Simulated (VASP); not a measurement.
# SiO2 (SiO2 (P3_221)) (P3_221) in VASP: relaxation of the atoms with PBE

Aim: the relaxation of the atoms of SiO2 (SiO2 (P3_221)) with PBE.

All numbers are computed with VASP 6.6.1; they aren't measurements. Logs are shortened: lines on timing, memory, paths and dates and some standing lists are left out, and cuts for length are marked.

**1. The cell of the first run**

The structure is trigonal, space group P3_221 (No. 154). The conventional cell has a = 5.021 Å, b = 5.021 Å, c = 5.509 Å, α = 90.00°, β = 90.00°, γ = 120.00°. Within 2.2 Å of Si (site symmetry 2) lie 4 O at 1.63 Å. Si (site symmetry 2) has 4 O at 1.63 Å within 2.2 Å. O (site symmetry 1) has 2 Si at 1.63 Å within 2.2 Å. O (site symmetry 1) has 2 Si at 1.63 Å within 2.2 Å. O (site symmetry 1) has 2 Si at 1.63 Å within 2.2 Å.

**2. Relaxation of the atoms, PBE**

Input file INCAR:

```
SYSTEM = SiO2
ALGO = Normal ; EDIFF = 1E-7
EDIFFG = -0.03 ; ENCUT = 520
GGA = PE ; GGA_COMPAT = .FALSE.
IBRION = 2 ; ISIF = 2
ISMEAR = 0 ; ISYM = 0
LASPH = .TRUE. ; LCHARG = .FALSE.
LREAL = .FALSE. ; LWAVE = .FALSE.
NELM = 120 ; NELMIN = 4
NSW = 100 ; PREC = Accurate
SIGMA = 0.01
```

Input file KPOINTS:

```
k-points
0
G
  2 2 3
  0 0 0
```

Input file POSCAR:

```
SiO2
1.0
   -2.5104095150      4.3481568250      5.5092742100
    5.0208190300      0.0000000000      5.5092742100
    2.5104095133      4.3481568267      0.0000000000
Si O
6 12
Direct
    0.4049040000      0.9284293300      0.0715706700
    0.9049040000      0.4284293300      0.5715706700
    0.0000000000      0.0000000000      0.5235253400
    0.5000000000      0.5000000000      0.0235253400
    0.0950960000      0.5715706700      0.9049040000
    0.5950960000      0.0715706700      0.4049040000
    0.0622038000      0.4766467000      0.6819333900
    0.5622038000      0.9766467000      0.1819333900
    0.0640233200      0.8081605100      0.7773965900
    0.5640233200      0.3081605100      0.2773965900
    0.1820486300      0.0234685400      0.2323942700
    0.6820486300      0.5234685400      0.7323942700
    0.3179513700      0.4765314600      0.9379114400
    0.8179513700      0.9765314600      0.4379114400
    0.4359766800      0.6918394900      0.1495804200
    0.9359766800      0.1918394900      0.6495804200
    0.4377962000      0.0233533000      0.7207838900
    0.9377962000      0.5233533000      0.2207838900
```

Potentials or basis: VASP PAW PBE potentials, release 64 (Si, O).

Launch:

```bash
$ cat potpaw_PBE.64/Si/POTCAR potpaw_PBE.64/O/POTCAR > POTCAR
$ mpirun -np 1 vasp_std > vasp.out
```

OUTCAR:

```text
SYSTEM = SiO2
   EDIFF = 1E-7
   EDIFFG = -0.03
   ENCUT = 520
   GGA = PE
   IBRION = 2
   ISIF = 2
   ISMEAR = 0
   ISYM = 0
   LASPH = .TRUE.
   LREAL = .FALSE.
   NELM = 120
   NELMIN = 4
   NSW = 100
   PREC = Accurate

 ion  position               nearest neighbor table
   1  0.405  0.928  0.072-  11 1.63  17 1.63  15 1.63   8 1.63   4 3.12   3 3.12   6 3.12   6 3.12

   2  0.905  0.428  0.572-  12 1.63  18 1.63  16 1.63   7 1.63   3 3.12   4 3.12   5 3.12   5 3.12

   3  0.000  0.000  0.524-   9 1.63  16 1.63  14 1.63  11 1.63   5 3.12   2 3.12   6 3.12   1 3.12

   4  0.500  0.500  0.024-  10 1.63  15 1.63  13 1.63  12 1.63   6 3.12   1 3.12   5 3.12   2 3.12

   5  0.095  0.572  0.905-  13 1.63   7 1.63   9 1.63  18 1.63   3 3.12   4 3.12   2 3.12   2 3.12

   6  0.595  0.072  0.405-  14 1.63   8 1.63  10 1.63  17 1.63   4 3.12   3 3.12   1 3.12   1 3.12

   7  0.062  0.477  0.682-   5 1.63   2 1.63
   8  0.562  0.977  0.182-   6 1.63   1 1.63
   9  0.064  0.808  0.777-   3 1.63   5 1.63
  10  0.564  0.308  0.277-   4 1.63   6 1.63
  11  0.182  0.023  0.232-   1 1.63   3 1.63
  12  0.682  0.523  0.732-   2 1.63   4 1.63
  13  0.318  0.477  0.938-   5 1.63   4 1.63
  14  0.818  0.977  0.438-   6 1.63   3 1.63
  15  0.436  0.692  0.150-   4 1.63   1 1.63
  16  0.936  0.192  0.650-   3 1.63   2 1.63
  17  0.438  0.023  0.721-   1 1.63   6 1.63
  18  0.938  0.523  0.221-   2 1.63   5 1.63

IMPORTANT INFORMATION: All symmetrisations will be switched off!
NOSYMM: (Re-)initialisation of all symmetry stuff for point group C_1.

----------------------------------------------------------------------------------------

                                     Primitive cell

  volume of cell :     240.5493

  direct lattice vectors                    reciprocal lattice vectors
    -2.510409515  4.348156825  5.509274210    -0.099585346  0.057495626  0.090756056
     5.020819030  0.000000000  5.509274210     0.099585346 -0.057495626  0.090756056
     2.510409513  4.348156827  0.000000000     0.099585346  0.172486879 -0.090756056

  length of vectors
     7.453906763  7.453906764  5.020819028     0.146491126  0.146491126  0.218873539

  position of ions in fractional coordinates (direct lattice)
     0.404904000  0.928429330  0.071570670
     0.904904000  0.428429330  0.571570670
     1.000000000  0.000000000  0.523525340
     0.500000000  0.500000000  0.023525340
     0.095096000  0.571570670  0.904904000
     0.595096000  0.071570670  0.404904000
[... 10 lines left out ...]
     0.437796200  0.023353300  0.720783890
     0.937796200  0.523353300  0.220783890

  ion indices of the primitive-cell ions
   primitive index   ion index
                 1           1
                 2           2
                 3           3
                 4           4
                 5           5
                 6           6
[... 10 lines left out ...]
                17          17
                18          18

----------------------------------------------------------------------------------------

 KPOINTS: k-points

Automatic generation of k-mesh.
 Grid dimensions read from file:
 generate k-points for:    2    2    3

 Generating k-lattice:

  Cartesian coordinates                     Fractional coordinates (reciprocal lattice)
    -0.049792673  0.028747813  0.045378028     0.500000000  0.000000000 -0.000000000
     0.049792673 -0.028747813  0.045378028     0.000000000  0.500000000  0.000000000
     0.033195115  0.057495626 -0.030252019    -0.000000000  0.000000000  0.333333333

  Length of vectors
     0.073245563  0.073245563  0.072957846

  Shift w.r.t. Gamma in fractional coordinates (k-lattice)
     0.000000000  0.000000000  0.000000000

 -----------------------------------------------------------------------------
|                                                                             |
|           W    W    AA    RRRRR   N    N  II  N    N   GGGG   !!!           |
|           W    W   A  A   R    R  NN   N  II  NN   N  G    G  !!!           |
|           W    W  A    A  R    R  N N  N  II  N N  N  G       !!!           |
|           W WW W  AAAAAA  RRRRR   N  N N  II  N  N N  G  GGG   !            |
|           WW  WW  A    A  R   R   N   NN  II  N   NN  G    G                |
|           W    W  A    A  R    R  N    N  II  N    N   GGGG   !!!           |
|                                                                             |
|     Your reciprocal lattice and k-lattice belong to different lattice       |
|     classes:                                                                |
|                                                                             |
|        The reciprocal lattice is face-centered orthorhombic,                |
|        whereas your k-lattice is base-centered monoclinic.                  |
|                                                                             |
|     Results are often still useful ...                                      |
|                                                                             |
 -----------------------------------------------------------------------------

 WARNING: IBZKPT: internal override: KBLOWUP is changed to .FALSE.
      ... skipping the blow-up phase ...

 Subroutine IBZKPT returns following result:
 ===========================================

 Found      8 irreducible k-points:

 Following reciprocal coordinates:
            Coordinates               Weight
  0.000000  0.000000  0.000000      1.000000
  0.500000  0.000000  0.000000      1.000000
  0.000000  0.500000 -0.000000      1.000000
  0.500000  0.500000  0.000000      1.000000
  0.000000 -0.000000  0.333333      2.000000
  0.500000 -0.000000  0.333333      2.000000
  0.000000  0.500000  0.333333      2.000000
  0.500000  0.500000  0.333333      2.000000
   k-points           NKPTS =      8   k-points in BZ     NKDIM =      8   number of bands    NBANDS=     58
   number of dos      NEDOS =    301   number of ions     NIONS =     18
   total plane-waves  NPLWV = 125440
   dimension x,y,z NGX =    56 NGY =   56 NGZ =   40
   dimension x,y,z NGXF=   112 NGYF=  112 NGZF=   80
   ions per type =               6  12
   NGX,Y,Z   is equivalent  to a cutoff of  12.49, 12.49, 13.24 a.u.
   NGXF,Y,Z  is equivalent  to a cutoff of  24.98, 24.98, 26.49 a.u.
 SYSTEM =  SiO2
   PREC   = accura    normal or accurate (medium, high low for compatibility)
   ISTART =      0    job   : 0-new  1-cont  2-samecut
   ICHARG =      2    charge: 1-file 2-atom 10-const
   ISPIN  =      1    spin polarized calculation?
   LNONCOLLINEAR =      F non collinear calculations
   LSORBIT =      F    spin-orbit coupling
   LASPH  =      T    aspherical Exc in radial PAW
   ENCUT  =  520.0 eV  38.22 Ry    6.18 a.u.  13.86 13.86  9.34*2*pi/ulx,y,z
   NELM   =    120;   NELMIN=  4; NELMDL= -5     # of ELM steps
   EDIFF  = 0.1E-06   stopping-criterion for ELM
   LREAL  =      F    real-space projection
   EDIFFG = -.3E-01   stopping-criterion for IOM
   NSW    =    100    number of steps for IOM
   IBRION =      2    ionic relax: 0-MD 1-quasi-New 2-CG
   NFREE  =      1    steps in history (QN), initial steepest desc. (CG)
   ISIF   =      2    stress and relaxation
   ISYM   =      0    0-nonsym 1-usesym 2-fastsym
   POTIM  = 0.5000    time-step for ionic-motion
   TEBEG  =    0.0;   TEEND  =   0.0 temperature during run
   PSTRESS=    0.0 pullay stress
   NELECT =      96.0000    total number of electrons
   NUPDOWN=      -1.0000    fix difference up-down
   EMIN   =  10.00;   EMAX   =-10.00  energy-range for DOS
   EFERMI =   0.00;   METHOD = LEGACY
   ISMEAR =     0;   SIGMA  =   0.01  broadening in eV -4-tet -1-fermi 0-gaus
   EFERMI_NEDOS =   21; number of points for ismear=-14 and -15
   IALGO  =     38    algorithm
   IMIX   =      4    mixing-type and parameters
     AMIX     =   0.40;   BMIX     =  1.00
     AMIX_MAG =   1.60;   BMIX_MAG =  1.00
  volume/ion in A,a.u.               =      13.36        90.18
  Fermi-wavevector in a.u.,A,eV,Ry     =   1.205306  2.277697 19.766023  1.452762
  Thomas-Fermi vector in A             =   2.341006
   LORBIT       =      0    0 simple, 1 ext, 2 COOP (PROOUT), +10 PAW based schemes
   GGA     = PE    functional components
   LHFCALC =     F    Hartree Fock is set to
   AEXX    =    0.0000 exact exchange contribution
   IVDW    =     0    specifies the selected vdW correction
   LEPSILON=     F    determine dielectric tensor
   LRPA    =     F    only Hartree local field effects (RPA)
 conjugate gradient relaxation of ions
 non-spin polarized calculation
 Gauss-broadening in eV      SIGMA  =   0.01
  energy-cutoff  :      520.00
  volume of cell :      240.55
 maximum number of plane-waves:      6526
 NGX is ok and might be reduce to    56
   NGX = 27   NGY = 27   NGZ = 19

 number of electron      96.0000013 magnetization

 Free energy of the ion-electron system (eV)
  ---------------------------------------------------
  ext. energy  EPLUGINS =         0.00000000
  ---------------------------------------------------
  free energy    TOTEN  =      -142.29020007 eV

  energy without entropy =     -142.29020007  energy(sigma->0) =     -142.29020007

 E-fermi :   0.6713     XC(G=0):  -8.8985

 val. band max:        0.6187242143   @ k =   0.5000   0.5000   0.0000
 cond. band min:       6.3120567491   @ k =   0.0000   0.0000   0.0000
 fundamental gap:      5.6933325348
 Fermi energy:         0.6712771477

 k-point     1 :       0.0000    0.0000    0.0000
  band No.  band energies     occupation
      1     -18.6090      2.00000
      2     -18.1040      2.00000
      3     -17.6840      2.00000
      4     -17.2317      2.00000
      5     -17.1695      2.00000
      6     -17.1695      2.00000
[... 50 lines left out ...]
     57      10.2026      0.00000
     58      10.5927      0.00000

 k-point     2 :       0.5000    0.0000    0.0000
  band No.  band energies     occupation
      1     -18.3483      2.00000
      2     -18.3483      2.00000
      3     -17.6847      2.00000
      4     -17.6847      2.00000
      5     -16.9295      2.00000
      6     -16.9295      2.00000
[... 50 lines left out ...]
     57      10.5973      0.00000
     58      10.6009      0.00000

 k-point     3 :       0.0000    0.5000   -0.0000
  band No.  band energies     occupation
      1     -18.3498      2.00000
      2     -18.3498      2.00000
      3     -17.6779      2.00000
      4     -17.6779      2.00000
      5     -16.9452      2.00000
      6     -16.9452      2.00000
[... 50 lines left out ...]
     57      10.5733      0.00000
     58      10.5752      0.00000

 k-point     4 :       0.5000    0.5000    0.0000
  band No.  band energies     occupation
      1     -18.1739      2.00000
      2     -18.1739      2.00000
      3     -18.1562      2.00000
      4     -17.7083      2.00000
      5     -17.1336      2.00000
      6     -16.6024      2.00000
[... 50 lines left out ...]
     57      10.1896      0.00000
     58      10.7433      0.00000

 k-point     5 :       0.0000   -0.0000    0.3333
  band No.  band energies     occupation
      1     -18.3526      2.00000
      2     -18.0682      2.00000
      3     -17.6379      2.00000
      4     -17.5681      2.00000
      5     -17.3082      2.00000
      6     -17.0568      2.00000
[... 50 lines left out ...]
     57      10.5456      0.00000
     58      10.6149      0.00000

 k-point     6 :       0.5000   -0.0000    0.3333
  band No.  band energies     occupation
      1     -18.2514      2.00000
      2     -18.1279      2.00000
      3     -17.7794      2.00000
      4     -17.5994      2.00000
      5     -17.1441      2.00000
      6     -17.0986      2.00000
[... 50 lines left out ...]
     57      10.5091      0.00000
     58      10.6371      0.00000

 k-point     7 :       0.0000    0.5000    0.3333
  band No.  band energies     occupation
      1     -18.2503      2.00000
      2     -18.1253      2.00000
      3     -17.7855      2.00000
      4     -17.6058      2.00000
      5     -17.1349      2.00000
      6     -17.0912      2.00000
[... 50 lines left out ...]
     57      10.5979      0.00000
     58      10.7193      0.00000

 k-point     8 :       0.5000    0.5000    0.3333
  band No.  band energies     occupation
      1     -18.2415      2.00000
      2     -18.0174      2.00000
      3     -17.7988      2.00000
      4     -17.7924      2.00000
      5     -17.2016      2.00000
      6     -16.9439      2.00000
[... 50 lines left out ...]
     57      10.6157      0.00000
     58      10.7891      0.00000

------------------------ aborting loop because EDIFF is reached ----------------------------------------

  FORCE on cell =-STRESS in cart. coord.  units (eV):
  Direction    XX          YY          ZZ          XY          YZ          ZX
  --------------------------------------------------------------------------------------
  -------------------------------------------------------------------------------------
  Total        0.0441487      0.0428073      0.1017046     -0.0008398     -0.0008709      0.0006252
  in kB        0.2940521      0.2851177      0.6774025     -0.0055937     -0.0058008      0.0041640
  external PRESSURE =       0.4188574 kB  Pullay stress =       0.0000000 kB

 VOLUME and BASIS-vectors are now :
 -----------------------------------------------------------------------------
  energy-cutoff  :      520.00
  volume of cell :      240.55
      direct lattice vectors                 reciprocal lattice vectors
    -2.510409515  4.348156825  5.509274210    -0.099585346  0.057495626  0.090756056
     5.020819030  0.000000000  5.509274210     0.099585346 -0.057495626  0.090756056
     2.510409513  4.348156827  0.000000000     0.099585346  0.172486879 -0.090756056

 POSITION                                       TOTAL-FORCE (eV/Angst)
 -----------------------------------------------------------------------------------
      3.82467      2.07179      7.34570         0.006188     -0.010675     -0.000013
      1.31426      6.41994      7.34570         0.006179     -0.010681     -0.000014
      1.31426      2.27637      0.00000         0.006278      0.010645      0.000017
      1.31426      2.27637      5.50927         0.006268      0.010657      0.000003
      4.90270      4.34816      3.67285        -0.012653      0.000001      0.000026
     -0.11812      4.34816      3.67285        -0.012646     -0.000008      0.000041
[... 10 lines left out ...]
      0.82767      5.03769      2.54060        -0.009957      0.008895      0.004994
      0.82767      5.03769      8.04987        -0.009940      0.008897      0.004985
 -----------------------------------------------------------------------------------
    total drift:                               -0.000061     -0.000803      0.000111

  FREE ENERGIE OF THE ION-ELECTRON SYSTEM (eV)
  ---------------------------------------------------
  free  energy   TOTEN  =      -142.2902000738 eV

  energy  without entropy=     -142.2902000738  energy(sigma->0) =     -142.29020007

 reached required accuracy - stopping structural energy minimisation
```

Wall time 3.6 min (1 thread of AMD EPYC 7R13, shared host); peak memory 0.35 GiB.

Results:

```
Free energy                  : -142.2902 eV
Pressure after relaxing      : 0.0 GPa
Largest force after relaxing : 0.015 eV/Å
Band gap on the k mesh       : 5.69 eV
```

Forces in eV/Å, atoms in the order of the input:
```
Si   0.006 -0.011  0.000
Si   0.006 -0.011  0.000
Si   0.006  0.011  0.000
Si   0.006  0.011  0.000
Si  -0.013  0.000  0.000
Si  -0.013  0.000  0.000
O    0.013 -0.004 -0.005
O    0.013 -0.004 -0.005
O   -0.010 -0.008 -0.005
O   -0.010 -0.008 -0.005
O   -0.003  0.013 -0.005
O   -0.003  0.013 -0.005
O    0.013  0.004  0.005
O    0.013  0.004  0.005
O   -0.002 -0.013  0.005
O   -0.002 -0.013  0.005
O   -0.010  0.009  0.005
O   -0.010  0.009  0.005
```

Final structure:
```cif
data_structure
_symmetry_space_group_name_H-M 'P 1'
_symmetry_Int_Tables_number 1
_cell_length_a 7.4539
_cell_length_b 7.4539
_cell_length_c 5.0208
_cell_angle_alpha 70.319
_cell_angle_beta 70.319
_cell_angle_gamma 71.372
_cell_volume 240.55
loop_
_atom_site_label
_atom_site_type_symbol
_atom_site_fract_x
_atom_site_fract_y
_atom_site_fract_z
_atom_site_occupancy
Si1 Si 0.40490 0.92843 0.07157 1
Si2 Si 0.90490 0.42843 0.57157 1
Si3 Si 0.00000 0.00000 0.52353 1
Si4 Si 0.50000 0.50000 0.02353 1
Si5 Si 0.09510 0.57157 0.90490 1
Si6 Si 0.59510 0.07157 0.40490 1
O1 O 0.06220 0.47665 0.68193 1
O2 O 0.56220 0.97665 0.18193 1
O3 O 0.06402 0.80816 0.77740 1
O4 O 0.56402 0.30816 0.27740 1
O5 O 0.18205 0.02347 0.23239 1
O6 O 0.68205 0.52347 0.73239 1
O7 O 0.31795 0.47653 0.93791 1
O8 O 0.81795 0.97653 0.43791 1
O9 O 0.43598 0.69184 0.14958 1
O10 O 0.93598 0.19184 0.64958 1
O11 O 0.43780 0.02335 0.72078 1
O12 O 0.93780 0.52335 0.22078 1
```

Levels at points of the mesh, in eV from the valence-band top:
| k point | band 46 | band 47 | band 48 | band 49 | band 50 | band 51 |
| --- | --- | --- | --- | --- | --- | --- |
| (0.00, 0.00, 0.00) | -0.32 | -0.32 | -0.19 | 5.69 | 8.40 | 8.96 |
| (0.50, 0.00, 0.00) | -0.32 | -0.07 | -0.07 | 6.99 | 6.99 | 8.83 |
| (0.00, 0.50, 0.00) | -0.38 | -0.01 | -0.01 | 6.96 | 6.96 | 8.95 |
| (0.50, 0.50, 0.00) | -0.11 | -0.11 | 0.00 | 7.59 | 7.59 | 7.85 |

Caveat: the k points lie up to 0.46 Å⁻¹ apart; the relaxation stopped at its first step, so nothing moved.
